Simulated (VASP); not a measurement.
# ZnO in VASP: a series of runs

ZnO is run at these levels: PBEsol; tasks: single point, relaxation of cell and atoms.

Program: VASP 6.6.1. These are calculated values, not measurements. Logs are shortened: lines on timing, memory, paths and dates and some standing lists are left out, and cuts for length are marked.

### 1 The cell of the first run

The typed cell holds 2 atoms: a = 3.015 Å, b = 3.015 Å, c = 3.015 Å, α = 60.05°, β = 60.05°, γ = 60.05°.

### 2 Single point, PBEsol

The input, INCAR:

```
PREC     = Accurate       # precision mode
ENCUT    = 520            # plane-wave cutoff, eV
EDIFF    = 1E-7           # SCF threshold, eV
ISMEAR   = 0              # smearing method
SIGMA    = 0.1            # smearing width, eV
LREAL    = False          # projectors in reciprocal space
LASPH    = True           # aspherical terms in the spheres
NELM     = 60             # most SCF steps
ALGO     = Normal         # electronic algorithm
ISIF     = 2              # what is computed and relaxed
LWAVE    = False          # write WAVECAR
LCHARG   = False          # write CHGCAR
GGA      = PS             # functional
NBANDS   = 16             # bands
```

The input, KPOINTS:

```
regular mesh
0
Gamma
  12 12 12
```

The input, POSCAR:

```
ZnO
1.0
    1.5083686362      0.8708570382      2.4605692634
   -1.5083686362      0.8708570382      2.4605692634
    0.0000000000     -1.7417140763      2.4605692634
Zn O
1 1
Direct
    0.0000000000      0.0000000000      0.0000000000
    0.5000000000      0.5000000000      0.5000000000
```

Potentials or basis: VASP PAW PBE potentials, release 64 (Zn, O).

Started as:

```bash
$ cat potpaw_PBE.64/Zn/POTCAR potpaw_PBE.64/O/POTCAR > POTCAR
$ mpirun -np 1 vasp_std > vasp.out
```

OUTCAR:

```text
PREC = Accurate
   ENCUT = 520
   EDIFF = 1E-7
   ISMEAR = 0
   LREAL = False
   LASPH = True
   NELM = 60
   ISIF = 2
   GGA = PS

 ion  position               nearest neighbor table
   1  0.000  0.000  0.000-   2 2.13   2 2.13   2 2.13   2 2.13   2 2.13   2 2.13
   2  0.500  0.500  0.500-   1 2.13   1 2.13   1 2.13   1 2.13   1 2.13   1 2.13

  LATTYP: Found a trigonal (rhomboedric) cell.
 ALAT       =     3.0146258514
 COS(alpha) =     0.4992993623

  Lattice vectors:

 A1 = (   1.5083686362,   0.8708570382,   2.4605692634)
 A2 = (  -1.5083686362,   0.8708570382,   2.4605692634)
 A3 = (   0.0000000000,  -1.7417140763,   2.4605692634)

Analysis of symmetry for initial positions (statically):
=====================================================================
 Subroutine PRICEL returns:
 Original cell was already a primitive cell.

 Routine SETGRP: Setting up the symmetry group for a
 trigonal (rhombohedral) supercell.

 Subroutine GETGRP returns: Found 12 space group operations
 (whereof 12 operations were pure point group operations)
 out of a pool of 12 trial point group operations.

The static configuration has the point symmetry D_3d.

Analysis of symmetry for dynamics (positions and initial velocities):
=====================================================================
 Subroutine PRICEL returns:
 Original cell was already a primitive cell.

 Routine SETGRP: Setting up the symmetry group for a
 trigonal (rhombohedral) supercell.

 Subroutine GETGRP returns: Found 12 space group operations
 (whereof 12 operations were pure point group operations)
 out of a pool of 12 trial point group operations.

The dynamic configuration has the point symmetry D_3d.

 Subroutine INISYM returns: Found 12 space group operations
 (whereof 12 operations are pure point group operations),
 and found     1 'primitive' translations

----------------------------------------------------------------------------------------

                                     Primitive cell

  volume of cell :      19.3928

  direct lattice vectors                    reciprocal lattice vectors
     1.508368636  0.870857038  2.460569263     0.331483954  0.191382350  0.135470006
    -1.508368636  0.870857038  2.460569263    -0.331483954  0.191382350  0.135470006
     0.000000000 -1.741714076  2.460569263     0.000000000 -0.382764700  0.135470006

  length of vectors
     3.014625851  3.014625851  3.014625851     0.406030711  0.406030711  0.406030711

  position of ions in fractional coordinates (direct lattice)
     0.000000000  0.000000000  0.000000000
     0.500000000  0.500000000  0.500000000

  ion indices of the primitive-cell ions
   primitive index   ion index
                 1           1
                 2           2

----------------------------------------------------------------------------------------

 KPOINTS: regular mesh

Automatic generation of k-mesh.
 Grid dimensions read from file:
 generate k-points for:   12   12   12

 Generating k-lattice:

  Cartesian coordinates                     Fractional coordinates (reciprocal lattice)
     0.027623663  0.015948529  0.011289167     0.083333333 -0.000000000  0.000000000
    -0.027623663  0.015948529  0.011289167    -0.000000000  0.083333333  0.000000000
     0.000000000 -0.031897058  0.011289167     0.000000000  0.000000000  0.083333333

  Length of vectors
     0.033835893  0.033835893  0.033835893

  Shift w.r.t. Gamma in fractional coordinates (k-lattice)
     0.000000000  0.000000000  0.000000000

 Subroutine IBZKPT returns following result:
 ===========================================

 Found    189 irreducible k-points:

 Following reciprocal coordinates:
            Coordinates               Weight
  0.000000  0.000000  0.000000      1.000000
  0.083333  0.000000 -0.000000      6.000000
  0.166667  0.000000  0.000000      6.000000
  0.250000  0.000000  0.000000      6.000000
  0.333333  0.000000 -0.000000      6.000000
  0.416667  0.000000 -0.000000      6.000000
[... 16 lines left out ...]
  0.500000  0.166667  0.000000     12.000000
 -0.416667  0.166667  0.000000     12.000000
 [... further k-points ...]
   k-points           NKPTS =    189   k-points in BZ     NKDIM =    189   number of bands    NBANDS=     16
   number of dos      NEDOS =    301   number of ions     NIONS =      2
   total plane-waves  NPLWV =  13824
   dimension x,y,z NGX =    24 NGY =   24 NGZ =   24
   dimension x,y,z NGXF=    48 NGYF=   48 NGZF=   48
   ions per type =               1   1
   NGX,Y,Z   is equivalent  to a cutoff of  13.24, 13.24, 13.24 a.u.
   NGXF,Y,Z  is equivalent  to a cutoff of  26.47, 26.47, 26.47 a.u.
 SYSTEM =  unknown system
   PREC   = accura    normal or accurate (medium, high low for compatibility)
   ISTART =      0    job   : 0-new  1-cont  2-samecut
   ICHARG =      2    charge: 1-file 2-atom 10-const
   ISPIN  =      1    spin polarized calculation?
   LNONCOLLINEAR =      F non collinear calculations
   LSORBIT =      F    spin-orbit coupling
   LASPH  =      T    aspherical Exc in radial PAW
   ENCUT  =  520.0 eV  38.22 Ry    6.18 a.u.   5.61  5.61  5.61*2*pi/ulx,y,z
   NELM   =     60;   NELMIN=  2; NELMDL= -5     # of ELM steps
   EDIFF  = 0.1E-06   stopping-criterion for ELM
   LREAL  =      F    real-space projection
   EDIFFG = 0.1E-05   stopping-criterion for IOM
   NSW    =      0    number of steps for IOM
   IBRION =     -1    ionic relax: 0-MD 1-quasi-New 2-CG
   NFREE  =      0    steps in history (QN), initial steepest desc. (CG)
   ISIF   =      2    stress and relaxation
   ISYM   =      2    0-nonsym 1-usesym 2-fastsym
   POTIM  = 0.5000    time-step for ionic-motion
   TEBEG  =    0.0;   TEEND  =   0.0 temperature during run
   PSTRESS=    0.0 pullay stress
   NELECT =      18.0000    total number of electrons
   NUPDOWN=      -1.0000    fix difference up-down
   EMIN   =  10.00;   EMAX   =-10.00  energy-range for DOS
   EFERMI =   0.00;   METHOD = LEGACY
   ISMEAR =     0;   SIGMA  =   0.10  broadening in eV -4-tet -1-fermi 0-gaus
   EFERMI_NEDOS =   21; number of points for ismear=-14 and -15
   IALGO  =     38    algorithm
   IMIX   =      4    mixing-type and parameters
     AMIX     =   0.40;   BMIX     =  1.00
     AMIX_MAG =   1.60;   BMIX_MAG =  1.00
  volume/ion in A,a.u.               =       9.70        65.43
  Fermi-wavevector in a.u.,A,eV,Ry     =   1.596928  3.017756 34.697281  2.550178
  Thomas-Fermi vector in A             =   2.694614
   LORBIT       =      0    0 simple, 1 ext, 2 COOP (PROOUT), +10 PAW based schemes
   GGA     = PS    functional components
   LHFCALC =     F    Hartree Fock is set to
   AEXX    =    0.0000 exact exchange contribution
   IVDW    =     0    specifies the selected vdW correction
   LEPSILON=     F    determine dielectric tensor
   LRPA    =     F    only Hartree local field effects (RPA)
 non-spin polarized calculation
 Gauss-broadening in eV      SIGMA  =   0.10
  energy-cutoff  :      520.00
  volume of cell :       19.39
 maximum number of plane-waves:       544
   NGX = 11   NGY = 11   NGZ = 11

 number of electron      18.0000002 magnetization

 Free energy of the ion-electron system (eV)
  ---------------------------------------------------
  ext. energy  EPLUGINS =         0.00000000
  ---------------------------------------------------
  free energy    TOTEN  =        -9.48526496 eV

  energy without entropy =       -9.48526496  energy(sigma->0) =       -9.48526496

 E-fermi :   3.1595     XC(G=0): -12.6041

 val. band max:        2.7036780232   @ k =   0.5000   0.0000   0.0000
 cond. band min:       3.5450140695   @ k =   0.0000   0.0000   0.0000
 fundamental gap:      0.8413360463
 Fermi energy:         3.1595418090

 k-point     1 :       0.0000    0.0000    0.0000
  band No.  band energies     occupation
      1     -15.9599      2.00000
      2      -2.1768      2.00000
      3      -2.1768      2.00000
      4      -2.1753      2.00000
      5      -1.9528      2.00000
      6      -1.9528      2.00000
[... 8 lines left out ...]
     15      22.1149      0.00000
     16      22.1149      0.00000

 k-point     2 :       0.0833    0.0000   -0.0000
  band No.  band energies     occupation
      1     -15.8798      2.00000
      2      -2.2345      2.00000
      3      -2.1811      2.00000
      4      -2.1790      2.00000
      5      -2.0299      2.00000
      6      -2.0297      2.00000
[... 8 lines left out ...]
     15      22.1351      0.00000
     16      22.1539      0.00000

 k-point     3 :       0.1667    0.0000    0.0000
  band No.  band energies     occupation
      1     -15.6517      2.00000
      2      -2.4984      2.00000
      3      -2.3683      2.00000
      4      -2.3655      2.00000
      5      -2.0317      2.00000
      6      -2.0316      2.00000
[... 8 lines left out ...]
     15      22.6351      0.00000
     16      22.6600      0.00000

 k-point     4 :       0.2500    0.0000    0.0000
  band No.  band energies     occupation
      1     -15.3157      2.00000
      2      -3.1410      2.00000
      3      -2.6659      2.00000
      4      -2.6624      2.00000
      5      -1.9391      2.00000
      6      -1.9386      2.00000
[... 8 lines left out ...]
     15      23.6224      0.00000
     16      23.6502      0.00000
[... 324 lines left out ...]
 k-point    22 :       0.4167    0.1667   -0.0000
  band No.  band energies     occupation
      1     -14.7136      2.00000
      2      -4.0045      2.00000
      3      -2.9814      2.00000
      4      -2.7389      2.00000
      5      -1.9196      2.00000
      6      -1.7188      2.00000
[... 8 lines left out ...]
     15      26.5034      0.00000
     16      28.0692      0.00000

 k-point    23 :       0.5000    0.1667    0.0000
  band No.  band energies     occupation
      1     -14.5042      2.00000
      2      -4.3301      2.00000
      3      -3.1163      2.00000
      4      -2.9440      2.00000
      5      -1.8174      2.00000
      6      -1.7072      2.00000
[... 8 lines left out ...]
     15      26.2668      0.00000
     16      27.8551      0.00000

 k-point    24 :      -0.4167    0.1667    0.0000
  band No.  band energies     occupation
      1     -14.4685      2.00000
      2      -4.4123      2.00000
      3      -3.0868      2.00000
      4      -3.0549      2.00000
      5      -1.7491      2.00000
      6      -1.7445      2.00000
[... 8 lines left out ...]
     15      25.6925      0.00000
     16      26.3467      0.00000

 [... further k-points ...]

------------------------ aborting loop because EDIFF is reached ----------------------------------------

  FORCE on cell =-STRESS in cart. coord.  units (eV):
  Direction    XX          YY          ZZ          XY          YZ          ZX
  --------------------------------------------------------------------------------------
  -------------------------------------------------------------------------------------
  Total        0.1434331      0.1434331      0.1646765      0.0000000      0.0000000      0.0000000
  in kB       11.8500095     11.8500095     13.6050780      0.0000000      0.0000000      0.0000000
  external PRESSURE =      12.4350323 kB  Pullay stress =       0.0000000 kB

 VOLUME and BASIS-vectors are now :
 -----------------------------------------------------------------------------
  energy-cutoff  :      520.00
  volume of cell :       19.39
      direct lattice vectors                 reciprocal lattice vectors
     1.508368636  0.870857038  2.460569263     0.331483954  0.191382350  0.135470006
    -1.508368636  0.870857038  2.460569263    -0.331483954  0.191382350  0.135470006
     0.000000000 -1.741714076  2.460569263     0.000000000 -0.382764700  0.135470006

 POSITION                                       TOTAL-FORCE (eV/Angst)
 -----------------------------------------------------------------------------------
      0.00000      0.00000      0.00000         0.000000     -0.000000      0.000000
      0.00000      0.00000      3.69085         0.000000      0.000000      0.000000
 -----------------------------------------------------------------------------------
    total drift:                               -0.000000     -0.000000     -0.000000

  FREE ENERGIE OF THE ION-ELECTRON SYSTEM (eV)
  ---------------------------------------------------
  free  energy   TOTEN  =        -9.4852649624 eV

  energy  without entropy=       -9.4852649624  energy(sigma->0) =       -9.48526496
```

Wall time 16 s (1 thread of Intel Xeon 6975P-C (Granite Rapids), shared host); peak memory 0.18 GiB.

What came out:

| Quantity | Value |
| --- | --- |
| Free energy | -9.4853 eV |
| Pressure | 1.2 GPa |
| Band gap on the k mesh | 0.84 eV (least direct gap 2.27 eV) |

Stress tensor (GPa, compression positive):
```
1.19 0.00 0.00
0.00 1.19 0.00
0.00 0.00 1.36
```

Levels at points of the mesh, in eV from the valence-band top:
| k point | band 5 | band 6 | band 7 | band 8 | band 9 | band 10 | band 11 | band 12 | band 13 | band 14 |
| --- | --- | --- | --- | --- | --- | --- | --- | --- | --- | --- |
| (0.00, 0.00, 0.00) | -4.66 | -4.66 | -1.43 | -1.43 | -1.42 | 0.84 | 17.86 | 17.86 | 17.89 | 18.10 |
| (0.50, 0.00, 0.00) | -4.44 | -4.44 | -3.63 | 0.00 | 0.00 | 5.29 | 9.11 | 12.71 | 12.72 | 19.22 |
| (0.50, 0.50, 0.00) | -4.32 | -4.32 | -3.99 | -2.91 | -2.90 | 4.15 | 10.62 | 11.10 | 15.37 | 15.39 |
| (0.50, 0.50, 0.50) | -4.44 | -4.44 | -3.62 | 0.00 | 0.00 | 5.28 | 9.12 | 12.69 | 12.69 | 19.20 |

Caveat: the PAW data sets were made with another functional, which shifts forces and pressure a little. A k mesh can miss the band edges.

### 3 Single point, PBEsol

The input, INCAR:

```
SYSTEM = ZnO
ALGO = Normal
EDIFF = 1E-6
ENCUT = 520
GGA = PS
ISIF = 2
ISMEAR = 0
LASPH = .TRUE.
LCHARG = .FALSE.
LREAL = .FALSE.
LWAVE = .FALSE.
NBANDS = 16
NELM = 100
PREC = Accurate
SIGMA = 0.02
```

The input, KPOINTS:

```
k-points
0
G
  12 12 12
  0 0 0
```

The input, POSCAR:

```
ZnO
1.0
    1.5079361834      0.8706073614      2.4621006466
   -1.5079361834      0.8706073614      2.4621006466
    0.0000000000     -1.7412147228      2.4621006467
Zn O
1 1
Direct
    0.0000000000      0.0000000000      0.0000000000
    0.5000000000      0.5000000000      0.5000000000
```

Potentials or basis: VASP PAW PBE potentials, release 64 (Zn, O).

Started as:

```bash
$ cat potpaw_PBE.64/Zn/POTCAR potpaw_PBE.64/O/POTCAR > POTCAR
$ mpirun -np 1 vasp_std > vasp.out
```

Run time: 17 s. Hardware: 1 thread of Intel Xeon 6975P-C (Granite Rapids), shared host; peak memory 0.18 GiB.

Results (log left out):

```yaml
Free_energy: -9.4853 eV
Pressure: 1.2 GPa
Band_gap_on_the_k_mesh: 0.84 eV (least direct gap 2.27 eV)
```

Levels at points of the mesh, in eV from the valence-band top:
```
           k point  band 6  band 7  band 8  band 9  band 10  band 11  band 12  band 13
(0.00, 0.00, 0.00)   -4.66   -1.43   -1.43   -1.43     0.84    17.87    17.87    17.87
(0.50, 0.00, 0.00)   -4.44   -3.63    0.00    0.00     5.29     9.11    12.71    12.71
(0.50, 0.50, 0.00)   -4.32   -3.99   -2.90   -2.90     4.15    10.62    11.10    15.38
(0.50, 0.50, 0.50)   -4.44   -3.63    0.00    0.00     5.29     9.11    12.71    12.71
```

Caveat: the PAW data sets were made with another functional, which shifts forces and pressure a little.

### 4 Relaxation of cell and atoms, PBEsol

The input, INCAR:

```
SYSTEM = ZnO
PREC = Accurate
ENCUT = 600
EDIFF = 1E-6
ISMEAR = 0
SIGMA = 0.02
LREAL = .False.
LASPH = .True.
NELM = 60
ALGO = Normal
ISIF = 3
LWAVE = .False.
LCHARG = .False.
GGA = PS
IBRION = 2
NSW = 80
EDIFFG = -0.01
```

The input, KPOINTS:

```
regular mesh
0
Gamma
  12 12 12
  0 0 0
```

The input, POSCAR:

```
ZnO
1.0
    1.5083686362      0.8708570382      2.4605692634
   -1.5083686362      0.8708570382      2.4605692634
    0.0000000000     -1.7417140763      2.4605692634
Zn O
1 1
Direct
    0.0000000000      0.0000000000      0.0000000000
    0.5000000000      0.5000000000      0.5000000000
```

Started as:

```bash
$ cat potpaw_PBE.64/Zn/POTCAR potpaw_PBE.64/O/POTCAR > POTCAR
$ mpirun -np 1 vasp_std > vasp.out
```

Wall time 28 s (1 thread of Intel Xeon 6975P-C (Granite Rapids), shared host); peak memory 0.19 GiB.

The run converged. Its results:

| Quantity | Value |
| --- | --- |
| Free energy | -9.4875 eV |
| Relaxed volume | 9.75 Å³/atom |
| Relaxed cell | a = 3.021 Å, b = 3.021 Å, c = 3.021 Å, α = 60.03°, β = 60.03°, γ = 60.03° |
| Space group after relaxing (to 0.1 Å) | Fm-3m (No. 225) |
| Energy gained by relaxing | 0.2 meV/atom |
| Ionic steps | 3 |
| Pressure after relaxing | 0.0 GPa |
| Band gap on the k mesh | 0.82 eV (least direct gap 2.22 eV) |

Stress tensor (GPa, compression positive):
```
-0.08  0.00  0.00
 0.00 -0.08  0.00
 0.00  0.00  0.05
```

Step by step:
```
step  energy change (eV)  largest force (eV/Å)  pressure (GPa)  volume (Å³)
   1              0.0000                0.0000            1.03        19.39
   2             -0.0002                0.0000           -0.62        19.57
   3             -0.0004                0.0000           -0.03        19.50
```

Final structure:
```cif
data_structure
_symmetry_space_group_name_H-M 'P 1'
_symmetry_Int_Tables_number 1
_cell_length_a 3.0206
_cell_length_b 3.0206
_cell_length_c 3.0206
_cell_angle_alpha 60.032
_cell_angle_beta 60.032
_cell_angle_gamma 60.032
_cell_volume 19.50
loop_
_atom_site_label
_atom_site_type_symbol
_atom_site_fract_x
_atom_site_fract_y
_atom_site_fract_z
_atom_site_occupancy
Zn1 Zn 0.00000 0.00000 0.00000 1
O1 O 0.50000 0.50000 0.50000 1
```

Levels at points of the mesh, in eV from the valence-band top:
| k point | band 5 | band 6 | band 7 | band 8 | band 9 | band 10 | band 11 | band 12 | band 13 |
| --- | --- | --- | --- | --- | --- | --- | --- | --- | --- |
| (0.00, 0.00, 0.00) | -4.65 | -4.65 | -1.41 | -1.41 | -1.40 | 0.82 | 17.83 | 17.83 | 17.85 |
| (0.50, 0.00, 0.00) | -4.43 | -4.43 | -3.62 | 0.00 | 0.00 | 5.28 | 9.06 | 12.68 | 12.69 |
| (0.50, 0.50, 0.00) | -4.31 | -4.31 | -3.99 | -2.88 | -2.87 | 4.12 | 10.58 | 11.09 | 15.32 |
| (0.50, 0.50, 0.50) | -4.43 | -4.43 | -3.62 | 0.00 | 0.00 | 5.28 | 9.07 | 12.67 | 12.67 |

Caveat: the PAW data sets were made with another functional, which shifts forces and pressure a little. A k mesh can miss the band edges.

### 5 Summary

```csv
task,cell,cutoff (eV),smearing,gap on the mesh (eV),pressure (GPa)
single point,"a = 3.015 Å, angles 60.0°, 2 atoms",520,gaussian 0.1 eV,0.84,1.2
single point,"a = 3.016 Å, angles 60.0°, 2 atoms",520,gaussian 0.02 eV,0.84,1.2
relaxation of cell and atoms,"relaxed from a = 3.015 Å, angles 60.0°, 2 atoms",600,gaussian 0.02 eV,0.82,0.0
```

Alike in all rows: level PBEsol; potentials or basis VASP PAW PBE potentials, release 64 (Zn, O); no spin polarisation; k mesh 12 × 12 × 12.

Caveats: the PAW data sets were made with another functional, which shifts forces and pressure a little.

Absolute energies hang on the potentials; compare differences alone.
